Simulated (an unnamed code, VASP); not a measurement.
CsCl in VASP and in the unnamed code

Contents of INCAR:

```
SYSTEM = CsCl
ALGO = Normal
EDIFF = 1E-6
ENCUT = 500
GGA = PS
GGA_COMPAT = .FALSE.
ISIF = 2
ISMEAR = 0
LASPH = .TRUE.
LCHARG = .FALSE.
LREAL = .FALSE.
LWAVE = .FALSE.
NBANDS = 15
NELM = 120
PREC = Accurate
SIGMA = 0.02
```

KPOINTS

```
k-points
0
G
  6 6 6
  0 0 0
```

The input POSCAR:

```
CsCl
1.0
    0.0000000000      3.7565000000      3.7565000000
    3.7565000000      0.0000000000      3.7565000000
    3.7565000000      3.7565000000      0.0000000000
Cs Cl
1 1
Direct
    0.0000000000      0.0000000000      0.0000000000
    0.2500000000      0.2500000000      0.2500000000
```

Input for the unnamed code:

```yaml
crystal:
  lattice:
    - [0.0, 3.7565, 3.7565]
    - [3.7565, 0.0, 3.7565]
    - [3.7565, 3.7565, 0.0]
  atoms:
    - { symbol: Cs, position: [0.0, 0.0, 0.0] }
    - { symbol: Cl, position: [0.25, 0.25, 0.25] }
basis:
  ecutwfc: 420
kpoints:
  mp_grid: { grid: [6, 6, 6] }
hamiltonian:
  xc: pbesol
scf:
  occupations: { method: gaussian, width: 0.02 }
output:
  forces: true
  stress: true
  eigenvalues: true
```

Alike in both runs: task single point; functional PBEsol; k mesh 6 × 6 × 6; occupations gaussian, width 0.02 eV; no spin polarisation.

|  | VASP | unnamed code |
| --- | --- | --- |
| version | VASP 6.6.1 | unnamed code |
| potentials or method | VASP PAW PBE potentials, release 64 (Cs_sv, Cl), cutoff 500 eV | scalar-relativistic, plane waves, PAW |
| valence electrons in the cell | 16 | 16 |

VASP gave:

```
gap on the k mesh at the Fermi level (eV) : 4.54
least direct gap on the mesh (eV)         : 4.89
pressure (GPa)                            : 0.7
```

Q: What did the unnamed code give for the same quantities?

A: gap on the k mesh at the Fermi level (eV): 4.54; least direct gap on the mesh (eV): 4.89; pressure (GPa): 0.6.

VASP's potentials were made for PBE, not for PBEsol.

Spin-orbit coupling is off throughout.

Cost of the runs:

- unnamed code: 4.1 s of wall time on 1 thread (processor not recorded), started by `dft run input.yaml --threads 1 --pin off --max-ram 1228MiB --backend cpu --events-out ev --progress --plain --runs-dir out`.

Each time is that of a single run on a shared host, so it is rough. A run may also have computed things that aren't shown. The unnamed code was a development build. These times show the scale of the cost.
